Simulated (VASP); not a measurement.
# Al6NiPd5 (P4/mmm) in VASP: single point with PBE

Aim: the single point of Al6NiPd5 with PBE.

Everything below comes from runs of VASP 6.6.1. Logs are shortened: lines on timing, memory, paths and dates and some standing lists are left out, and cuts for length are marked.

### Step 1. The cell of the first run

The structure is tetragonal, space group P4/mmm (No. 123). The conventional cell has a = 4.378 Å, b = 4.378 Å, c = 9.287 Å, α = 90.00°, β = 90.00°, γ = 90.00°. Within 3.5 Å of Al (site symmetry 2mm) lie 6 Pd at 2.68 Å and 2 Ni at 2.68 Å and 6 Al at 3.10 Å. Al (site symmetry mmm) has 8 Pd at 2.68 Å and 6 Al at 3.10 Å within 3.5 Å. Within 3.5 Å of Ni (site symmetry 4/mmm) lie 8 Al at 2.68 Å and 6 Pd at 3.10 Å. Within 3.5 Å of Pd (site symmetry 4mm) lie 8 Al at 2.68 Å and 1 Ni at 3.10 Å and 5 Pd at 3.10 Å. Pd (site symmetry 4mm) has 8 Al at 2.68 Å and 6 Pd at 3.10 Å within 3.5 Å. Within 3.5 Å of Pd (site symmetry 4/mmm) lie 8 Al at 2.68 Å and 2 Pd at 3.10 Å and 4 Ni at 3.10 Å.

### Step 2. Single point, PBE, collinear spin, ferromagnetic start

INCAR

```
PREC = Accurate
ENCUT = 600
EDIFF = 1E-6
ISMEAR = 0
SIGMA = 0.1
LREAL = False
LASPH = True
NELM = 200
ALGO = Normal
ISIF = 2
LWAVE = False
LCHARG = True
ISPIN = 2
MAGMOM = 0 0 0 0 0 0 2 0 0 0 0 0
LORBIT = 11
LMAXMIX = 4
GGA = PE
LELF = True
LVHAR = True
NBANDS = 55
GGA_COMPAT = False
```

KPOINTS

```
regular mesh
0
Gamma
  4 4 2
```

POSCAR

```
Al6NiPd5
1.0
    4.3779459300      0.0000000000      0.0000000000
    0.0000000000      4.3779459300      0.0000000000
    0.0000000000      0.0000000000      9.2870257600
Al Ni Pd
6 1 5
Direct
    0.0000000000      0.5000000000      0.6666666700
    0.0000000000      0.5000000000      0.0000000000
    0.0000000000      0.5000000000      0.3333333300
    0.5000000000      0.0000000000      0.6666666700
    0.5000000000      0.0000000000      0.0000000000
    0.5000000000      0.0000000000      0.3333333300
    0.0000000000      0.0000000000      0.5000000000
    0.0000000000      0.0000000000      0.8333333300
    0.0000000000      0.0000000000      0.1666666700
    0.5000000000      0.5000000000      0.8333333300
    0.5000000000      0.5000000000      0.1666666700
    0.5000000000      0.5000000000      0.5000000000
```

Potentials or basis: VASP PAW PBE potentials, release 64 (Al, Ni, Pd).

On the command line:

```sh
> cat potpaw_PBE.64/Al/POTCAR potpaw_PBE.64/Ni/POTCAR potpaw_PBE.64/Pd/POTCAR > POTCAR
> mpirun -np 1 vasp_std > vasp.out
```

OUTCAR:

```text
PREC = Accurate
   ENCUT = 600
   EDIFF = 1E-6
   ISMEAR = 0
   LREAL = False
   LASPH = True
   NELM = 200
   ISIF = 2
   ISPIN = 2
   LORBIT = 11
   GGA = PE

 ion  position               nearest neighbor table
   1  0.000  0.500  0.667-   8 2.68  10 2.68   8 2.68  10 2.68   7 2.68   7 2.68  12 2.68  12 2.68
                             2 3.10   4 3.10   4 3.10   4 3.10   4 3.10   3 3.10
   2  0.000  0.500  0.000-   8 2.68   9 2.68  10 2.68  11 2.68   8 2.68   9 2.68  10 2.68  11 2.68
                             1 3.10   3 3.10   5 3.10   5 3.10   5 3.10   5 3.10
   3  0.000  0.500  0.333-   9 2.68  11 2.68   9 2.68  11 2.68   7 2.68   7 2.68  12 2.68  12 2.68
                             2 3.10   6 3.10   6 3.10   6 3.10   6 3.10   1 3.10
   4  0.500  0.000  0.667-   8 2.68  10 2.68  10 2.68   8 2.68   7 2.68  12 2.68   7 2.68  12 2.68
                             5 3.10   1 3.10   1 3.10   1 3.10   1 3.10   6 3.10
   5  0.500  0.000  0.000-   8 2.68   9 2.68  10 2.68  11 2.68  10 2.68  11 2.68   8 2.68   9 2.68
                             4 3.10   6 3.10   2 3.10   2 3.10   2 3.10   2 3.10
   6  0.500  0.000  0.333-   9 2.68  11 2.68  11 2.68   9 2.68   7 2.68  12 2.68   7 2.68  12 2.68
                             5 3.10   3 3.10   3 3.10   3 3.10   3 3.10   4 3.10
   7  0.000  0.000  0.500-   1 2.68   3 2.68   4 2.68   6 2.68   1 2.68   3 2.68   4 2.68   6 2.68
                             8 3.10   9 3.10  12 3.10  12 3.10  12 3.10  12 3.10
   8  0.000  0.000  0.833-   1 2.68   4 2.68   1 2.68   4 2.68   2 2.68   2 2.68   5 2.68   5 2.68
                             7 3.10  10 3.10  10 3.10  10 3.10  10 3.10   9 3.10
   9  0.000  0.000  0.167-   3 2.68   6 2.68   3 2.68   6 2.68   2 2.68   5 2.68   5 2.68   2 2.68
                             7 3.10  11 3.10  11 3.10  11 3.10  11 3.10   8 3.10
  10  0.500  0.500  0.833-   1 2.68   4 2.68   4 2.68   1 2.68   2 2.68   5 2.68   5 2.68   2 2.68
                            12 3.10   8 3.10   8 3.10   8 3.10   8 3.10  11 3.10
  11  0.500  0.500  0.167-   3 2.68   6 2.68   6 2.68   3 2.68   5 2.68   5 2.68   2 2.68   2 2.68
                            12 3.10   9 3.10   9 3.10   9 3.10   9 3.10  10 3.10
  12  0.500  0.500  0.500-   1 2.68   3 2.68   4 2.68   6 2.68   4 2.68   6 2.68   1 2.68   3 2.68
                            10 3.10  11 3.10   7 3.10   7 3.10   7 3.10   7 3.10

  LATTYP: Found a simple tetragonal cell.
 ALAT       =     4.3779459300
 C/A-ratio  =     2.1213203426

  Lattice vectors:

 A1 = (   4.3779459300,   0.0000000000,   0.0000000000)
 A2 = (   0.0000000000,   4.3779459300,   0.0000000000)
 A3 = (   0.0000000000,   0.0000000000,   9.2870257600)

Analysis of symmetry for initial positions (statically):
=====================================================================
 Subroutine PRICEL returns:
 Original cell was already a primitive cell.

 Routine SETGRP: Setting up the symmetry group for a
 simple tetragonal supercell.

 Subroutine GETGRP returns: Found 16 space group operations
 (whereof 16 operations were pure point group operations)
 out of a pool of 16 trial point group operations.

The static configuration has the point symmetry D_4h.

Analysis of symmetry for dynamics (positions and initial velocities):
=====================================================================
 Subroutine PRICEL returns:
 Original cell was already a primitive cell.

 Routine SETGRP: Setting up the symmetry group for a
 simple tetragonal supercell.

 Subroutine GETGRP returns: Found 16 space group operations
 (whereof 16 operations were pure point group operations)
 out of a pool of 16 trial point group operations.

The dynamic configuration has the point symmetry D_4h.

Analysis of structural, dynamic, and magnetic symmetry:
=====================================================================
 Subroutine PRICEL returns:
 Original cell was already a primitive cell.

 Routine SETGRP: Setting up the symmetry group for a
 simple tetragonal supercell.

 Subroutine GETGRP returns: Found 16 space group operations
 (whereof 16 operations were pure point group operations)
 out of a pool of 16 trial point group operations.

The overall configuration has the point symmetry D_4h.

 Subroutine INISYM returns: Found 16 space group operations
 (whereof 16 operations are pure point group operations),
 and found     1 'primitive' translations
[... 101 lines left out ...]
   NELM   =    200;   NELMIN=  2; NELMDL= -5     # of ELM steps
   EDIFF  = 0.1E-05   stopping-criterion for ELM
   LREAL  =      F    real-space projection
   EDIFFG = 0.1E-04   stopping-criterion for IOM
   NSW    =      0    number of steps for IOM
   IBRION =     -1    ionic relax: 0-MD 1-quasi-New 2-CG
   NFREE  =      0    steps in history (QN), initial steepest desc. (CG)
   ISIF   =      2    stress and relaxation
   ISYM   =      2    0-nonsym 1-usesym 2-fastsym
   POTIM  = 0.5000    time-step for ionic-motion
   TEBEG  =    0.0;   TEEND  =   0.0 temperature during run
   PSTRESS=    0.0 pullay stress
   NELECT =      78.0000    total number of electrons
   NUPDOWN=      -1.0000    fix difference up-down
   EMIN   =  10.00;   EMAX   =-10.00  energy-range for DOS
   EFERMI =   0.00;   METHOD = LEGACY
   ISMEAR =     0;   SIGMA  =   0.10  broadening in eV -4-tet -1-fermi 0-gaus
   EFERMI_NEDOS =   21; number of points for ismear=-14 and -15
   IALGO  =     38    algorithm
   IMIX   =      4    mixing-type and parameters
     AMIX     =   0.40;   BMIX     =  1.00
     AMIX_MAG =   1.60;   BMIX_MAG =  1.00
  volume/ion in A,a.u.               =      14.83       100.10
  Fermi-wavevector in a.u.,A,eV,Ry     =   1.243466  2.349810 21.037430  1.546207
  Thomas-Fermi vector in A             =   2.377775
   LORBIT       =     11    0 simple, 1 ext, 2 COOP (PROOUT), +10 PAW based schemes
   GGA     = PE    functional components
   LHFCALC =     F    Hartree Fock is set to
   AEXX    =    0.0000 exact exchange contribution
   IVDW    =     0    specifies the selected vdW correction
   LEPSILON=     F    determine dielectric tensor
   LRPA    =     F    only Hartree local field effects (RPA)
 spin polarized calculation
 Gauss-broadening in eV      SIGMA  =   0.10
  energy-cutoff  :      600.00
  volume of cell :      178.00
 maximum number of plane-waves:      5973
 NGX is ok and might be reduce to    36
   NGX = 17   NGY = 17   NGZ = 37

 number of electron      78.0000015 magnetization       0.0001549

 Free energy of the ion-electron system (eV)
  ---------------------------------------------------
  ext. energy  EPLUGINS =         0.00000000
  ---------------------------------------------------
  free energy    TOTEN  =       -63.44337804 eV

  energy without entropy =      -63.39384445  energy(sigma->0) =      -63.41861124

 E-fermi :   9.5234     XC(G=0): -11.7262

 val. band max:        9.5168091516   @ k =   0.5000   0.2500   0.0000
 cond. band min:       9.5299239067   @ k =   0.2500   0.0000   0.0000
 fundamental gap:      0.0131147551
 Fermi energy:         9.5234479037

 spin component 1

 k-point     1 :       0.0000    0.0000    0.0000
  band No.  band energies     occupation
      1      -0.6059      1.00000
      2       1.1398      1.00000
      3       1.2036      1.00000
      4       2.9251      1.00000
      5       3.5720      1.00000
      6       4.2068      1.00000
[... 637 lines left out ...]
     50      15.2548      0.00000
     51      15.8849      0.00000
 Fermi energy:         9.5234479037

 spin component 2

 k-point     1 :       0.0000    0.0000    0.0000
  band No.  band energies     occupation
      1      -0.6059      1.00000
      2       1.1399      1.00000
      3       1.2037      1.00000
      4       2.9251      1.00000
      5       3.5720      1.00000
      6       4.2068      1.00000
[... 637 lines left out ...]
     50      15.2548      0.00000
     51      15.8850      0.00000
 [bands above 51 left out]

------------------------ aborting loop because EDIFF is reached ----------------------------------------

  FORCE on cell =-STRESS in cart. coord.  units (eV):
  Direction    XX          YY          ZZ          XY          YZ          ZX
  --------------------------------------------------------------------------------------
  -------------------------------------------------------------------------------------
  Total       -5.3595198     -5.3595198     -9.1353885      0.0000000      0.0000000      0.0000000
  in kB      -48.2413028    -48.2413028    -82.2280833      0.0000000      0.0000000      0.0000000
  external PRESSURE =     -59.5702296 kB  Pullay stress =       0.0000000 kB

 VOLUME and BASIS-vectors are now :
 -----------------------------------------------------------------------------
  energy-cutoff  :      600.00
  volume of cell :      178.00
      direct lattice vectors                 reciprocal lattice vectors
     4.377945930  0.000000000  0.000000000     0.228417622  0.000000000  0.000000000
     0.000000000  4.377945930  0.000000000     0.000000000  0.228417622  0.000000000
     0.000000000  0.000000000  9.287025760     0.000000000  0.000000000  0.107677100

 POSITION                                       TOTAL-FORCE (eV/Angst)
 -----------------------------------------------------------------------------------
      0.00000      2.18897      6.19135         0.000000      0.000000     -0.443085
      0.00000      2.18897      0.00000         0.000000      0.000000     -0.000000
      0.00000      2.18897      3.09568         0.000000      0.000000      0.443085
      2.18897      0.00000      6.19135         0.000000     -0.000000     -0.443085
      2.18897      0.00000      0.00000         0.000000      0.000000     -0.000000
      2.18897      0.00000      3.09568         0.000000     -0.000000      0.443085
      0.00000      0.00000      4.64351         0.000000      0.000000     -0.000000
      0.00000      0.00000      7.73919         0.000000     -0.000000     -0.087115
      0.00000      0.00000      1.54784        -0.000000     -0.000000      0.087115
      2.18897      2.18897      7.73919         0.000000     -0.000000      0.072496
      2.18897      2.18897      1.54784         0.000000      0.000000     -0.072496
      2.18897      2.18897      4.64351         0.000000      0.000000     -0.000000
 -----------------------------------------------------------------------------------
    total drift:                                0.000000      0.000000      0.000000

  FREE ENERGIE OF THE ION-ELECTRON SYSTEM (eV)
  ---------------------------------------------------
  free  energy   TOTEN  =       -63.4433780434 eV

  energy  without entropy=      -63.3938444457  energy(sigma->0) =      -63.41861124

 total charge

# of ion       s       p       d       tot
------------------------------------------
    1        0.369   0.352   0.000   0.721
    2        0.370   0.357   0.000   0.726
    3        0.369   0.352   0.000   0.721
    4        0.369   0.352   0.000   0.721
    5        0.370   0.357   0.000   0.726
    6        0.369   0.352   0.000   0.721
    7        0.398   0.364   8.421   9.184
    8        0.495   0.549   8.585   9.629
    9        0.495   0.549   8.585   9.629
   10        0.493   0.544   8.594   9.631
   11        0.493   0.544   8.594   9.631
   12        0.498   0.541   8.570   9.609
--------------------------------------------------
tot          5.088   5.213  51.348  61.649

 magnetization (x)

# of ion       s       p       d       tot
------------------------------------------
    1        0.000  -0.000   0.000   0.000
    2       -0.000   0.000   0.000   0.000
    3        0.000  -0.000   0.000   0.000
    4        0.000  -0.000   0.000   0.000
    5       -0.000   0.000   0.000   0.000
    6        0.000  -0.000   0.000   0.000
    7       -0.000  -0.000  -0.000  -0.000
    8       -0.000  -0.000  -0.000  -0.000
    9       -0.000  -0.000  -0.000  -0.000
   10       -0.000  -0.000  -0.000  -0.000
   11       -0.000  -0.000  -0.000  -0.000
   12       -0.000  -0.000  -0.000  -0.000
--------------------------------------------------
tot         -0.000  -0.000  -0.000  -0.000
```

Run time: 17 min. Hardware: 1 thread of Intel Xeon 8259CL, shared host; peak memory 0.52 GiB.

Results:

| Quantity | Value |
| --- | --- |
| Free energy | -63.4434 eV |
| Pressure | -6.0 GPa |
| Largest force | 0.443 eV/Å |
| Band gap on the k mesh | zero (filled and empty bands overlap) |
| Net moment | 0.00 μB per cell |
| Valence electrons inside the program's atomic spheres | Al 0.72, 0.73 (each value once); Ni 9.18; Pd 9.63, 9.61 (each value once) |

Forces on the atoms (eV/Å):
```
Al   0.000  0.000 -0.443
Al   0.000  0.000  0.000
Al   0.000  0.000  0.443
Al   0.000  0.000 -0.443
Al   0.000  0.000  0.000
Al   0.000  0.000  0.443
Ni   0.000  0.000  0.000
Pd   0.000  0.000 -0.087
Pd   0.000  0.000  0.087
Pd   0.000  0.000  0.072
Pd   0.000  0.000 -0.072
Pd   0.000  0.000  0.000
```

Levels at points of the mesh, in eV from the Fermi level:
Spin up:
| k point | band 34 | band 35 | band 36 | band 37 | band 38 | band 39 | band 40 | band 41 | band 42 | band 43 |
| --- | --- | --- | --- | --- | --- | --- | --- | --- | --- | --- |
| (0.00, 0.00, 0.00) | -1.54 | -0.98 | -0.32 | -0.32 | 0.85 | 0.85 | 0.86 | 0.86 | 1.50 | 1.76 |
| (0.50, 0.00, 0.00) | -1.80 | -1.73 | -1.62 | 1.01 | 1.03 | 1.10 | 1.16 | 1.21 | 1.25 | 2.20 |
| (0.50, 0.50, 0.00) | -1.64 | -1.59 | -1.59 | -1.22 | -1.20 | -1.11 | -1.09 | -0.83 | -0.65 | 3.04 |
| (0.00, 0.00, 0.50) | -1.12 | -0.98 | -0.97 | -0.97 | -0.86 | 1.21 | 1.78 | 1.98 | 2.03 | 2.07 |
| (0.50, 0.00, 0.50) | -1.69 | -1.59 | -1.18 | -0.81 | -0.65 | 1.62 | 1.72 | 1.76 | 1.82 | 2.25 |
| (0.50, 0.50, 0.50) | -1.72 | -1.64 | -1.63 | -1.63 | -1.46 | -1.04 | -1.04 | -0.83 | -0.66 | 1.82 |
Spin down:
```csv
k point,band 34,band 35,band 36,band 37,band 38,band 39,band 40,band 41,band 42,band 43
"(0.00, 0.00, 0.00)",-1.54,-0.98,-0.32,-0.32,0.85,0.85,0.86,0.86,1.50,1.76
"(0.50, 0.00, 0.00)",-1.80,-1.73,-1.63,1.01,1.03,1.10,1.16,1.21,1.25,2.20
"(0.50, 0.50, 0.00)",-1.64,-1.59,-1.59,-1.22,-1.20,-1.11,-1.09,-0.83,-0.65,3.04
"(0.00, 0.00, 0.50)",-1.12,-0.98,-0.97,-0.97,-0.86,1.21,1.78,1.98,2.03,2.07
"(0.50, 0.00, 0.50)",-1.69,-1.59,-1.18,-0.81,-0.65,1.62,1.72,1.76,1.82,2.25
"(0.50, 0.50, 0.50)",-1.72,-1.64,-1.63,-1.63,-1.46,-1.04,-1.04,-0.83,-0.66,1.82
```

Caveat: the cell stands under tension; the moments typed at the start vanished in this run.
